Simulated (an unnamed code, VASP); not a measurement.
**LiCl in VASP and in the unnamed code**

```
Li Cl
1.0
     0.00000    2.53355    2.53355
     2.53355    0.00000    2.53355
     2.53355    2.53355    0.00000
Li Cl
1 1
Direct
  0.00000 0.00000 0.00000
  0.50000 0.50000 0.50000
```

Alike in both runs: task single point; functional r2SCAN; k mesh 8 × 8 × 8; occupations gaussian, width 0.02 eV; no spin polarisation.

|  | VASP | unnamed code |
| --- | --- | --- |
| version | VASP 6.6.1 | unnamed code |
| potentials or method | VASP PAW PBE potentials, release 64 (Li_sv, Cl) | scalar-relativistic, plane waves, PAW |
| plane-wave cutoff (eV) | 830 | 500 |
| valence electrons in the cell | 10 | 10 |

VASP gave:

- gap on the k mesh at the Fermi level (eV): 7.54
- least direct gap on the mesh (eV): 7.54
- pressure (GPa): 0.5

Task: Estimate the unnamed code's values.

Result: gap on the k mesh at the Fermi level (eV): 7.46; least direct gap on the mesh (eV): 7.46; pressure (GPa): 1.0.

VASP's potentials were made for PBE, not for r2SCAN.

Cost of the runs:

- unnamed code: 6.4 s of wall time on 1 thread (processor not recorded), started by `dft run input.yaml --threads 1 --pin off --max-ram 1331MiB --backend cpu --events-out ev --progress --plain --runs-dir out`.

Each run was timed once on a host shared with other jobs, which can slow it. A run may also have computed things that aren't shown. The unnamed code was a development build. These times show the scale of the cost.
